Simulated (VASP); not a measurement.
# Au (Pm-3m) in VASP: further runs, part 2 of 2

VASP 6.6.1. Earlier steps stand in the parts before.

**5. Single point, PBE (volume scaled by 1.03)**

INCAR reads:

```
SYSTEM = Au
PREC = Accurate
ENCUT = 520
EDIFF = 1E-7
ISMEAR = -1
SIGMA = 0.08
LREAL = .False.
LASPH = .True.
NELM = 80
ALGO = Normal
ISIF = 2
LWAVE = .False.
LCHARG = .False.
GGA = PE
NBANDS = 12
```

KPOINTS reads:

```
regular mesh
0
Gamma
  12 12 12
  0 0 0
```

POSCAR reads:

```
Au
1.0
    2.7750447624      0.0000000000      0.0000000000
    0.0000000000      2.7750447624      0.0000000000
    0.0000000000      0.0000000000      2.7750447624
Au
1
Direct
    0.0000000000      0.0000000000      0.0000000000
```

Potentials or basis: VASP PAW PBE potentials, release 64 (Au).

Started as:

```bash
> cat potpaw_PBE.64/Au/POTCAR > POTCAR
> mpirun -np 1 vasp_std > vasp.out
```

OUTCAR:

```text
SYSTEM = Au
   PREC = Accurate
   ENCUT = 520
   EDIFF = 1E-7
   ISMEAR = -1
   LREAL = .False.
   LASPH = .True.
   NELM = 80
   ISIF = 2
   GGA = PE

 ion  position               nearest neighbor table
   1  0.000  0.000  0.000-

  LATTYP: Found a simple cubic cell.
 ALAT       =     2.7750447624

  Lattice vectors:

 A1 = (   2.7750447624,   0.0000000000,   0.0000000000)
 A2 = (   0.0000000000,   2.7750447624,   0.0000000000)
 A3 = (   0.0000000000,   0.0000000000,   2.7750447624)

Analysis of symmetry for initial positions (statically):
=====================================================================
 Subroutine PRICEL returns:
 Original cell was already a primitive cell.

 Routine SETGRP: Setting up the symmetry group for a
 simple cubic supercell.

 Subroutine GETGRP returns: Found 48 space group operations
 (whereof 48 operations were pure point group operations)
 out of a pool of 48 trial point group operations.

The static configuration has the point symmetry O_h .

Analysis of symmetry for dynamics (positions and initial velocities):
[... 167 lines left out ...]
      2       0.4880      2.00000
      3       0.4880      2.00000
      4       4.4512      2.00000
      5       4.4512      2.00000
      6       4.4512      2.00000
      7      19.5741      0.00000
      8      19.5741      0.00000
      9      19.5741      0.00000
     10      24.2400      0.00000
     11      26.6417      0.00000
     12      26.6417      0.00000
[... 331 lines left out ...]
 k-point    24 :       0.4167    0.3333    0.0000
  band No.  band energies     occupation
      1       0.9688      2.00000
      2       1.1181      2.00000
      3       3.3569      2.00000
      4       3.6121      2.00000
      5       3.8351      2.00000
      6       6.4750      0.00198
      7      10.7690      0.00000
      8      15.2281      0.00000
      9      19.4316      0.00000
     10      25.3085      0.00000
     11      27.6472      0.00000
     12      27.8126      0.00000

 [... further k-points ...]

------------------------ aborting loop because EDIFF is reached ----------------------------------------

  FORCE on cell =-STRESS in cart. coord.  units (eV):
  Direction    XX          YY          ZZ          XY          YZ          ZX
  --------------------------------------------------------------------------------------
  -------------------------------------------------------------------------------------
  Total       -0.3986078     -0.3986078     -0.3986078     -0.0000000     -0.0000000     -0.0000000
  in kB      -29.8845285    -29.8845285    -29.8845285     -0.0000000     -0.0000000     -0.0000000
  external PRESSURE =     -29.8845285 kB  Pullay stress =       0.0000000 kB

 VOLUME and BASIS-vectors are now :
 -----------------------------------------------------------------------------
  energy-cutoff  :      520.00
  volume of cell :       21.37
      direct lattice vectors                 reciprocal lattice vectors
     2.775044762  0.000000000  0.000000000     0.360354548  0.000000000  0.000000000
     0.000000000  2.775044762  0.000000000     0.000000000  0.360354548  0.000000000
     0.000000000  0.000000000  2.775044762     0.000000000  0.000000000  0.360354548

 POSITION                                       TOTAL-FORCE (eV/Angst)
 -----------------------------------------------------------------------------------
      0.00000      0.00000      0.00000         0.000000      0.000000      0.000000
 -----------------------------------------------------------------------------------
    total drift:                                0.000000     -0.000000      0.000000

  FREE ENERGIE OF THE ION-ELECTRON SYSTEM (eV)
  ---------------------------------------------------
  free  energy   TOTEN  =        -3.0182044658 eV

  energy  without entropy=       -3.0113744821  energy(sigma->0) =       -3.01478947
```

OSZICAR:

```text
N       E                     dE             d eps       ncg     rms          rms(c)
DAV:   1     0.478596472604E+02    0.47860E+02   -0.54628E+03  2112   0.794E+02
DAV:   2    -0.259215538095E+01   -0.50452E+02   -0.47689E+02  2304   0.177E+02
DAV:   3    -0.328333206467E+01   -0.69118E+00   -0.69050E+00  2372   0.199E+01
DAV:   4    -0.328621367041E+01   -0.28816E-02   -0.28815E-02  2296   0.147E+00
DAV:   5    -0.328624224025E+01   -0.28570E-04   -0.28570E-04  2388   0.145E-01    0.596E+00
DAV:   6    -0.302801030262E+01    0.25823E+00   -0.88790E-01  2116   0.709E+00    0.422E+00
DAV:   7    -0.302014681049E+01    0.78635E-02   -0.16660E-02  2296   0.104E+00    0.240E+00
DAV:   8    -0.301820022440E+01    0.19466E-02   -0.11032E-03  2260   0.238E-01    0.978E-02
DAV:   9    -0.301819782523E+01    0.23992E-05   -0.60524E-05  2236   0.589E-02    0.128E-02
DAV:  10    -0.301820451539E+01   -0.66902E-05   -0.47267E-06  2304   0.198E-02    0.888E-04
DAV:  11    -0.301820446583E+01    0.49563E-07   -0.66205E-08  1872   0.176E-03
   1 F= -.30182045E+01 E0= -.30147895E+01  d E =-.682998E-02
```

stdout:

```text
POSCAR found type information on POSCAR Au
 POSCAR found :  1 types and       1 ions
 scaLAPACK will be used
 LDA part: xc-table for (Slater+PW92), standard interpolation
 POSCAR, INCAR and KPOINTS ok, starting setup
 FFT: planning ... GRIDC
 FFT: planning ... GRID_SOFT
 FFT: planning ... GRID
 WAVECAR not read
 entering main loop
```

Run time: 18 s. Hardware: 1 thread of Intel Xeon 8259CL, shared host; peak memory 0.15 GiB.

Results:

| Item | Value |
| --- | --- |
| Free energy | -3.0182 eV |
| Pressure | -3.0 GPa |

Levels at points of the mesh, in eV from the Fermi level:
```csv
k point,band 2,band 3,band 4,band 5,band 6,band 7,band 8,band 9
"(0.00, 0.00, 0.00)",-5.43,-5.43,-1.47,-1.47,-1.47,13.65,13.65,13.65
"(0.50, 0.00, 0.00)",-5.06,-2.82,-2.82,-1.34,-0.32,1.89,16.26,18.24
"(0.50, 0.50, 0.00)",-4.74,-2.58,-2.58,-0.39,3.83,3.83,6.08,11.26
"(0.50, 0.50, 0.50)",-4.73,-4.73,-0.30,-0.30,8.25,8.25,8.25,10.20
```

Caveat: spin-orbit coupling is left out, which moves the levels of the heavy elements.

**6. The runs side by side**

```tsv
cell	gap on the mesh (eV)	pressure (GPa)
a = 2.692 Å, 1 atom	none	7.4
a = 2.720 Å, 1 atom	none	3.3
a = 2.748 Å, 1 atom	none	-0.2
a = 2.775 Å, 1 atom	none	-3.0
```

Alike in all rows: task single point; level PBE; potentials or basis VASP PAW PBE potentials, release 64 (Au); no spin polarisation; k mesh 12 × 12 × 12; cutoff (eV) 520; smearing fermi-dirac 0.08 eV.

Caveats: spin-orbit coupling is left out, which moves the levels of the heavy elements.

Total energies depend on the potentials used, so only differences within one code and one set of settings carry meaning.
